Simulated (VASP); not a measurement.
Input of a VASP 6.6.1 run:

Contents of INCAR:

```
SYSTEM = Pd
PREC = Accurate
ENCUT = 500
EDIFF = 1E-6
ISMEAR = 0
SIGMA = 0.1
LREAL = .FALSE.
LASPH = .TRUE.
NELM = 120
ALGO = Normal
ISIF = 2
LWAVE = .FALSE.
LCHARG = .TRUE.
GGA = CA
LELF = .TRUE.
LVHAR = .TRUE.
NBANDS = 11
GGA_COMPAT = .FALSE.
```

KPOINTS

```
regular mesh
0
G
  16 16 16
  0 0 0
```

The input POSCAR:

```
Pd
1.0
    0.0000000000      1.9199738912      1.9199738912
    1.9199738912      0.0000000000      1.9199738912
    1.9199738912      1.9199738912      0.0000000000
Pd
1
Direct
    0.0000000000      0.0000000000      0.0000000000
```

Potentials or basis: VASP PAW LDA potentials, release 64 (Pd).

The run is started by

```console
$ cat potpaw_LDA.64/Pd/POTCAR > POTCAR
$ mpirun -np 1 vasp_std > vasp.out
```

Question: Estimate the band gap on the k mesh.

Answer: Zero (bands 5 and 6 overlap by 1.71 eV).

Question: Estimate the pressure.

Answer: 0.4 GPa.

The LDA single point behind this took 8.8 s on one MPI rank of Intel Xeon 8481C. The host was shared with other jobs, which can slow a run.
